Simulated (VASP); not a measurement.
# ZnS (P6_3mc) in VASP: further runs, part 2 of 2

VASP 6.6.1.

## Step 4: Single point, r2SCAN (strain +3.0%)

POSCAR reads:

```
ZnS
1.0
    3.9196143824      0.0000000000      0.0000000000
   -1.9598071912      3.3944856282      0.0000000000
    0.0000000000      0.0000000000      6.4313129044
Zn S
2 2
Direct
    0.3333333333      0.6666666667      0.0000487913
    0.6666666667      0.3333333333      0.5000487913
    0.3333333333      0.6666666667      0.3749512087
    0.6666666667      0.3333333333      0.8749512087
```

INCAR.step1 reads:

```
SYSTEM = ZnS
  PREC = Accurate
  ENCUT = 520
  ISMEAR = 0
  SIGMA = 0.01
  LREAL = .False.
  LASPH = .True.
  NELM = 60
  NBANDS = 26
  GGA = PE
  ALGO = Normal
  EDIFF = 1E-4
  LWAVE = .True.
  LCHARG = .False.
```

INCAR.step2 reads:

```
SYSTEM = ZnS
  PREC = Accurate
  ENCUT = 520
  EDIFF = 1E-6
  ISMEAR = 0
  SIGMA = 0.01
  LREAL = .False.
  LASPH = .True.
  NELM = 60
  ALGO = Normal
  ISIF = 2
  LWAVE = .False.
  LCHARG = .False.
  METAGGA = R2SCAN
  LMIXTAU = .True.
  NBANDS = 26
  ISTART = 1
```

KPOINTS reads:

```
Automatic mesh
0
Gamma
  12 12 4
  0 0 0
```

Potentials or basis: VASP PAW PBE potentials, release 64 (Zn, S).

Run with:

```
$ cat potpaw_PBE.64/Zn/POTCAR potpaw_PBE.64/S/POTCAR > POTCAR
$ cp INCAR.step1 INCAR
$ mpirun -np 1 vasp_std > vasp.out
$ cp INCAR.step2 INCAR
$ mpirun -np 1 vasp_std > vasp.out
```

OUTCAR:

```text
SYSTEM = ZnS
   PREC = Accurate
   ENCUT = 520
   EDIFF = 1E-6
   ISMEAR = 0
   LREAL = .False.
   LASPH = .True.
   NELM = 60
   ISIF = 2
   METAGGA = R2SCAN
   ISTART = 1

 ion  position               nearest neighbor table
   1  0.333  0.667  0.000-   4 2.40   4 2.40   4 2.40   3 2.41
   2  0.667  0.333  0.500-   3 2.40   3 2.40   3 2.40   4 2.41
   3  0.333  0.667  0.375-   2 2.40   2 2.40   2 2.40   1 2.41
   4  0.667  0.333  0.875-   1 2.40   1 2.40   1 2.40   2 2.41

  LATTYP: Found a hexagonal cell.
 ALAT       =     3.9196143824
 C/A-ratio  =     1.6408024558

  Lattice vectors:

 A1 = (   3.9196143824,   0.0000000000,   0.0000000000)
 A2 = (  -1.9598071912,   3.3944856282,   0.0000000000)
 A3 = (   0.0000000000,   0.0000000000,   6.4313129044)

Analysis of symmetry for initial positions (statically):
=====================================================================
 Subroutine PRICEL returns:
 Original cell was already a primitive cell.

 Routine SETGRP: Setting up the symmetry group for a
 hexagonal supercell.

 Subroutine GETGRP returns: Found 12 space group operations
 (whereof  6 operations were pure point group operations)
 out of a pool of 24 trial point group operations.

The static configuration has the point symmetry C_3v.
 The point group associated with its full space group is C_6v.

Analysis of symmetry for dynamics (positions and initial velocities):
=====================================================================
 Subroutine PRICEL returns:
 Original cell was already a primitive cell.

 Routine SETGRP: Setting up the symmetry group for a
 hexagonal supercell.

 Subroutine GETGRP returns: Found 12 space group operations
 (whereof  6 operations were pure point group operations)
 out of a pool of 24 trial point group operations.

The dynamic configuration has the point symmetry C_3v.
 The point group associated with its full space group is C_6v.

 Subroutine INISYM returns: Found 12 space group operations
 (whereof  6 operations are pure point group operations),
 and found     1 'primitive' translations

----------------------------------------------------------------------------------------

                                     Primitive cell

  volume of cell :      85.5691

  direct lattice vectors                    reciprocal lattice vectors
     3.919614382  0.000000000  0.000000000     0.255127138  0.147297722  0.000000000
    -1.959807191  3.394485628  0.000000000     0.000000000  0.294595444  0.000000000
     0.000000000  0.000000000  6.431312904     0.000000000  0.000000000  0.155489247

  length of vectors
     3.919614382  3.919614382  6.431312904     0.294595444  0.294595444  0.155489247

  position of ions in fractional coordinates (direct lattice)
     0.333333333  0.666666667  0.000048791
     0.666666667  0.333333333  0.500048791
     0.333333333  0.666666667  0.374951209
     0.666666667  0.333333333  0.874951209

  ion indices of the primitive-cell ions
   primitive index   ion index
                 1           1
                 2           2
                 3           3
                 4           4

----------------------------------------------------------------------------------------

 KPOINTS: Automatic mesh

Automatic generation of k-mesh.
 Grid dimensions read from file:
 generate k-points for:   12   12    4

 Generating k-lattice:

  Cartesian coordinates                     Fractional coordinates (reciprocal lattice)
     0.021260595  0.012274810  0.000000000     0.083333333  0.000000000  0.000000000
     0.000000000  0.024549620  0.000000000     0.000000000  0.083333333  0.000000000
     0.000000000  0.000000000  0.038872312     0.000000000  0.000000000  0.250000000

  Length of vectors
     0.024549620  0.024549620  0.038872312

  Shift w.r.t. Gamma in fractional coordinates (k-lattice)
     0.000000000  0.000000000  0.000000000

 Subroutine IBZKPT returns following result:
 ===========================================

 Found     57 irreducible k-points:

 Following reciprocal coordinates:
            Coordinates               Weight
  0.000000  0.000000  0.000000      1.000000
  0.083333 -0.000000  0.000000      6.000000
  0.166667 -0.000000  0.000000      6.000000
  0.250000 -0.000000  0.000000      6.000000
  0.333333 -0.000000  0.000000      6.000000
  0.416667  0.000000  0.000000      6.000000
[... 16 lines left out ...]
  0.250000 -0.000000  0.250000     12.000000
  0.333333 -0.000000  0.250000     12.000000
 [... further k-points ...]
   k-points           NKPTS =     57   k-points in BZ     NKDIM =     57   number of bands    NBANDS=     26
   number of dos      NEDOS =    301   number of ions     NIONS =      4
   total plane-waves  NPLWV =  43200
   dimension x,y,z NGX =    30 NGY =   30 NGZ =   48
   dimension x,y,z NGXF=    60 NGYF=   60 NGZF=   96
   ions per type =               2   2
   NGX,Y,Z   is equivalent  to a cutoff of  12.72, 12.72, 12.41 a.u.
   NGXF,Y,Z  is equivalent  to a cutoff of  25.45, 25.45, 24.82 a.u.
 SYSTEM =  ZnS
   PREC   = accura    normal or accurate (medium, high low for compatibility)
   ISTART =      1    job   : 0-new  1-cont  2-samecut
   ICHARG =      0    charge: 1-file 2-atom 10-const
   ISPIN  =      1    spin polarized calculation?
   LNONCOLLINEAR =      F non collinear calculations
   LSORBIT =      F    spin-orbit coupling
   LASPH  =      T    aspherical Exc in radial PAW
   ENCUT  =  520.0 eV  38.22 Ry    6.18 a.u.   7.29  7.29 11.96*2*pi/ulx,y,z
   NELM   =     60;   NELMIN=  2; NELMDL=  0     # of ELM steps
   EDIFF  = 0.1E-05   stopping-criterion for ELM
   LREAL  =      F    real-space projection
[... 7 lines left out ...]
   TEBEG  =    0.0;   TEEND  =   0.0 temperature during run
   PSTRESS=    0.0 pullay stress
   NELECT =      36.0000    total number of electrons
   NUPDOWN=      -1.0000    fix difference up-down
   EMIN   =  10.00;   EMAX   =-10.00  energy-range for DOS
   EFERMI =   0.00;   METHOD = LEGACY
   ISMEAR =     0;   SIGMA  =   0.01  broadening in eV -4-tet -1-fermi 0-gaus
   EFERMI_NEDOS =   21; number of points for ismear=-14 and -15
   IALGO  =     38    algorithm
   IMIX   =      4    mixing-type and parameters
     AMIX     =   0.40;   BMIX     =  1.00
     AMIX_MAG =   1.60;   BMIX_MAG =  1.00
  volume/ion in A,a.u.               =      21.39       144.36
  Fermi-wavevector in a.u.,A,eV,Ry     =   1.226695  2.318118 20.473791  1.504781
  Thomas-Fermi vector in A             =   2.361686
   LORBIT       =      0    0 simple, 1 ext, 2 COOP (PROOUT), +10 PAW based schemes
   METAGGA = R2SCAN    functional components
   LHFCALC =     F    Hartree Fock is set to
   AEXX    =    0.0000 exact exchange contribution
   IVDW    =     0    specifies the selected vdW correction
   LEPSILON=     F    determine dielectric tensor
   LRPA    =     F    only Hartree local field effects (RPA)
 non-spin polarized calculation
 Gauss-broadening in eV      SIGMA  =   0.01
  energy-cutoff  :      520.00
  volume of cell :       85.57
 maximum number of plane-waves:      2352
 NGX is ok and might be reduce to    30

 number of electron      35.9999997 magnetization

 Free energy of the ion-electron system (eV)
  ---------------------------------------------------
  ext. energy  EPLUGINS =         0.00000000
  ---------------------------------------------------
  free energy    TOTEN  =       -37.58355527 eV

  energy without entropy =      -37.58355527  energy(sigma->0) =      -37.58355527

 E-fermi :   1.2001     XC(G=0):  -9.8734

 val. band max:        1.1245424800   @ k =   0.0000   0.0000   0.0000
 cond. band min:       3.4981861990   @ k =   0.0000   0.0000   0.0000
 fundamental gap:      2.3736437190
 Fermi energy:         1.2001382161

 k-point     1 :       0.0000    0.0000    0.0000
  band No.  band energies     occupation
      1     -12.0238      2.00000
      2     -11.2216      2.00000
      3      -5.0938      2.00000
      4      -5.0866      2.00000
      5      -5.0866      2.00000
      6      -5.0118      2.00000
[... 18 lines left out ...]
     25       9.3067      0.00000
     26      10.5193      0.00000
[... 644 lines left out ...]
      4      -4.9980      2.00000
      5      -4.9883      2.00000
      6      -4.8946      2.00000
[... 18 lines left out ...]
     25      10.1813      0.00000
     26      11.2990      0.00000

 [... further k-points ...]

------------------------ aborting loop because EDIFF is reached ----------------------------------------

  FORCE on cell =-STRESS in cart. coord.  units (eV):
  Direction    XX          YY          ZZ          XY          YZ          ZX
  --------------------------------------------------------------------------------------
  -------------------------------------------------------------------------------------
  Total       -3.0253838     -3.0253838     -3.0955808      0.0000000     -0.0000000     -0.0000000
  in kB      -56.6466336    -56.6466336    -57.9609875      0.0000000     -0.0000000     -0.0000000
  external PRESSURE =     -57.0847516 kB  Pullay stress =       0.0000000 kB

 VOLUME and BASIS-vectors are now :
 -----------------------------------------------------------------------------
  energy-cutoff  :      520.00
  volume of cell :       85.57
      direct lattice vectors                 reciprocal lattice vectors
     3.919614382  0.000000000  0.000000000     0.255127138  0.147297722  0.000000000
    -1.959807191  3.394485628  0.000000000     0.000000000  0.294595444  0.000000000
     0.000000000  0.000000000  6.431312904     0.000000000  0.000000000  0.155489247

 POSITION                                       TOTAL-FORCE (eV/Angst)
 -----------------------------------------------------------------------------------
     -0.00000      2.26299      0.00031        -0.000000      0.000000     -0.001992
      1.95981      1.13150      3.21597         0.000000     -0.000000     -0.001992
     -0.00000      2.26299      2.41143        -0.000000     -0.000000      0.001992
      1.95981      1.13150      5.62708         0.000000     -0.000000      0.001992
 -----------------------------------------------------------------------------------
    total drift:                               -0.000000     -0.000000     -0.013483

  FREE ENERGIE OF THE ION-ELECTRON SYSTEM (eV)
  ---------------------------------------------------
  free  energy   TOTEN  =       -37.5835552662 eV

  energy  without entropy=      -37.5835552662  energy(sigma->0) =      -37.58355527
```

It took 9.6 min on 1 thread of Oxide Virtual Turin-like, shared host; peak memory 0.24 GiB.

What came out:

| Property | Result |
| --- | --- |
| Free energy | -37.5836 eV |
| Pressure | -5.7 GPa |
| Band gap on the k mesh | 2.37 eV |

Caveat: the cell differs from its parent crystal (strain +3.0%); the cell stands under tension; the PAW data sets were made with another functional, which shifts forces and pressure a little.

## Step 5: Single point, r2SCAN (strain +4.0%)

POSCAR reads:

```
ZnS
1.0
    3.9576688909      0.0000000000      0.0000000000
   -1.9788344454      3.4274417993      0.0000000000
    0.0000000000      0.0000000000      6.4937528355
Zn S
2 2
Direct
    0.3333333333      0.6666666667     -0.0000672835
    0.6666666667      0.3333333333      0.4999327165
    0.3333333333      0.6666666667      0.3750672835
    0.6666666667      0.3333333333      0.8750672835
```

INCAR.step1 reads:

```
ALGO = Normal ; EDIFF = 1E-4
ENCUT = 520 ; GGA = PE
ISMEAR = 0 ; LASPH = True
LCHARG = False ; LREAL = False
LWAVE = True ; NBANDS = 26
NELM = 60 ; PREC = Accurate
SIGMA = 0.01
```

INCAR.step2 reads:

```
ALGO = Normal ; EDIFF = 1E-6
ENCUT = 520 ; ISIF = 2
ISMEAR = 0 ; ISTART = 1
LASPH = True ; LCHARG = False
LMIXTAU = True ; LREAL = False
LWAVE = False ; METAGGA = R2SCAN
NBANDS = 26 ; NELM = 60
PREC = Accurate ; SIGMA = 0.01
```

KPOINTS reads:

```
k-points
0
Gamma
  12 12 4
```

Run with:

```
$ cat potpaw_PBE.64/Zn/POTCAR potpaw_PBE.64/S/POTCAR > POTCAR
$ cp INCAR.step1 INCAR
$ mpirun -np 1 vasp_std > vasp.out
$ cp INCAR.step2 INCAR
$ mpirun -np 1 vasp_std > vasp.out
```

Run time: 9.2 min. Hardware: 1 thread of Oxide Virtual Turin-like, shared host; peak memory 0.24 GiB.

It converged, with:

```yaml
Free_energy: -37.4820 eV
Pressure: -7.1 GPa
Largest_force: 0.004 eV/Å
Band_gap_on_the_k_mesh: 2.24 eV
```

Forces on the atoms (eV/Å):
```
Zn   0.000  0.000  0.004
Zn   0.000  0.000  0.004
S    0.000  0.000 -0.004
S    0.000  0.000 -0.004
```

Stress tensor (GPa, compression positive):
```
-7.05  0.00  0.00
 0.00 -7.05  0.00
 0.00  0.00 -7.20
```

Levels at points of the mesh, in eV from the valence-band top:
```csv
k point,band 16,band 17,band 18,band 19,band 20,band 21
"(0.00, 0.00, 0.00)",-0.06,0.00,0.00,2.24,3.38,6.86
"(0.50, 0.00, 0.00)",-1.90,-1.40,-0.76,4.10,4.43,5.53
"(0.00, 0.00, 0.50)",-0.39,-0.39,-0.39,3.72,3.72,7.05
"(0.50, 0.00, 0.50)",-1.40,-1.37,-1.37,3.90,3.90,5.69
```

Caveat: the cell differs from its parent crystal (strain +4.0%); the cell stands under tension; the PAW data sets were made with another functional, which shifts forces and pressure a little. A k mesh can miss the band edges.

## Step 6: Summary

```tsv
level	cell	k mesh	grid for exact exchange (PRECFOCK)	share of exact exchange	screening parameter	gap on the mesh (eV)	pressure (GPa)
HSE06	a = 3.920, b = 3.920, c = 6.431 Å, angles 90.0, 90.0, 120.0°, 4 atoms, strain +3.0%	6 × 6 × 4	Normal	0.25	0.2079 1/Å	3.00	-4.4
r2SCAN	a = 3.882, b = 3.882, c = 6.369 Å, angles 90.0, 90.0, 120.0°, 4 atoms, strain +2.0%	12 × 12 × 4	-	-	-	2.51	-4.1
r2SCAN	a = 3.920, b = 3.920, c = 6.431 Å, angles 90.0, 90.0, 120.0°, 4 atoms, strain +3.0%	12 × 12 × 4	-	-	-	2.37	-5.7
r2SCAN	a = 3.958, b = 3.958, c = 6.494 Å, angles 90.0, 90.0, 120.0°, 4 atoms, strain +4.0%	12 × 12 × 4	-	-	-	2.24	-7.1
```

Alike in all rows: task single point; potentials or basis VASP PAW PBE potentials, release 64 (Zn, S); no spin polarisation; cutoff (eV) 520; smearing gaussian 0.01 eV.

Caveats: the cell stands under tension; the PAW data sets were made with another functional, which shifts forces and pressure a little.

Total energies depend on the potentials used, so only differences within one code and one set of settings carry meaning.
